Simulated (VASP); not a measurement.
Here is a VASP 6.6.1 calculation.

The input INCAR:

```
SYSTEM = NaHF2
  PREC = Accurate
  ENCUT = 520
  EDIFF = 1E-6
  ISMEAR = 0
  SIGMA = 0.05
  LREAL = .FALSE.
  LASPH = .TRUE.
  NELM = 80
  ALGO = Normal
  ISIF = 2
  LWAVE = .FALSE.
  LCHARG = .TRUE.
  GGA = PS
  IVDW = 12
  LELF = .TRUE.
  LVHAR = .TRUE.
  NBANDS = 19
```

Contents of KPOINTS:

```
Automatic mesh
0
G
  9 9 9
  0 0 0
```

File POSCAR:

```
NaHF2
1.0
    1.5939000000      0.9202385941      4.5691544269
   -1.5939000000      0.9202385941      4.5691544269
    0.0000000000     -1.8404771881      4.5691544269
Na H F
1 1 2
Direct
    0.0000000000      0.0000000000      0.0000000000
    0.5000000000      0.5000000000      0.5000000000
    0.4168825606      0.4168825606      0.4168825606
    0.5831174394      0.5831174394      0.5831174394
```

Potentials or basis: VASP PAW PBE potentials, release 64 (Na_pv, H, F).

Command:

```sh
$ cat potpaw_PBE.64/Na_pv/POTCAR potpaw_PBE.64/H/POTCAR potpaw_PBE.64/F/POTCAR > POTCAR
$ mpirun -np 1 vasp_std > vasp.out
```

Problem. What does it give for the dispersion energy per atom?

Solution. -0.083 eV.

Problem. What does it give for the pressure?

Solution. 6.1 GPa.

Problem. What does it give for the largest force?

Solution. 0.403 eV/Å.

Stress tensor (GPa, compression positive):
```
6.86 0.00 0.00
0.00 6.86 0.00
0.00 0.00 4.44
```

Caveat: the cell stands under pressure; the PAW data sets were made with another functional, which shifts forces and pressure a little.

Cost: the PBEsol+D3(BJ) single point behind this (4 atoms in its input) took 94 s on one MPI rank of Intel Xeon Platinum 8259CL (Skylake/Cascade Lake). The host was shared with other jobs, which can slow a run.
